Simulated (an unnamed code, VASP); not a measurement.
# Si2SnB3 in VASP and in the unnamed code

```
CELL_PARAMETERS angstrom
3.18574 0.00000 0.00000
-1.59287 2.75893 0.00000
0.00000 0.00000 9.30581
ATOMIC_POSITIONS crystal
Si 0.66667 0.33333 0.86913
Si 0.66667 0.33333 0.30409
Sn 0.33333 0.66667 0.57178
B 0.00000 0.00000 0.22745
B 0.00000 0.00000 0.04316
B 0.33333 0.66667 0.98439
```

Change from the starting cell: species swapped into the Pr2In3Cu type (P3m1, No. 156).

Alike in both runs: functional PBE; k mesh 12 × 12 × 4; occupations gaussian, width 0.1 eV; no spin polarisation.

The unnamed code relaxed the structure, and its values are those at the end. VASP's run is a single point on that final structure, the one shown.

```csv
,VASP,unnamed code
version,VASP 6.6.1,unnamed code
potentials or method,"VASP PAW PBE potentials, release 64 (Si, Sn_d, B)","scalar-relativistic, plane waves, PAW"
plane-wave cutoff (eV),520,420
valence electrons in the cell,31,31
```

The unnamed code gave:

* gap on the k mesh at the Fermi level (eV): none
* pressure (GPa): 0.0
* rms of the force components (eV/Å): 0.002

Estimate VASP's values.

gap on the k mesh at the Fermi level (eV): none; pressure (GPa): 0.0; rms of the force components (eV/Å): 0.003.

A gap of «none» marks a metal or a gap that the smearing closes. With one functional, cell and mesh, what is left measures potentials, basis and numerics.

How long it took:

|  | VASP | unnamed code |
| --- | --- | --- |
| wall time | not given | 7.2 min |
| run on | 1 core | 1 thread |
| processor | AMD EPYC 9R45 (Zen 5) | Intel Xeon at 2.5 GHz (Skylake/Cascade Lake) |
| launch command | `mpirun -np 1 vasp_std > vasp.out` | `dft run input.yaml --threads 1 --pin off --max-ram 2560MiB --backend cpu --events-out ev --progress --plain --runs-dir out` |

Each time is that of a single run on a shared host, so it is rough. The unnamed code's time covers its whole relaxation, of 19 steps. The unnamed code was a development build.
